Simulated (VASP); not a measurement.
Zr: single point with PBE

Zr:

```
CELL_PARAMETERS angstrom
4.97880 0.00000 0.00000
-2.48940 4.31177 0.00000
0.00000 0.00000 3.10212
ATOMIC_POSITIONS crystal
Zr 0.00000 0.00000 0.00000
Zr 0.33333 0.66667 0.50000
Zr 0.66667 0.33333 0.50000
```

This isn't the form of Zr at room conditions, which is hcp.

* Program: VASP 6.6.1
* Task: single point
* Functional: PBE
* Potentials or basis: VASP PAW PBE potentials, release 64 (Zr_sv)
* Cutoff: 520 eV
* k mesh: 8 × 8 × 11
* Occupations: fermi-dirac, width 0.1 eV
* Spin: no spin polarisation

```yaml
Pressure: 4.2 GPa
Band_gap_on_the_k_mesh: zero (bands 18 and 19 overlap by 0.58 eV)
```

Levels at points of the mesh, in eV from the Fermi level:
| k point | band 16 | band 17 | band 18 | band 19 | band 20 | band 21 |
| --- | --- | --- | --- | --- | --- | --- |
| (0.00, 0.00, 0.00) | -0.46 | -0.42 | -0.42 | -0.16 | 0.86 | 1.70 |
| (0.50, 0.00, 0.00) | -0.64 | -0.62 | -0.49 | 0.01 | 0.73 | 1.19 |

Wall time 73 s on 1 thread of Intel Xeon 8481C, with other jobs on the host, peak memory 0.23 GiB.

Caveat: the cell stands under pressure.
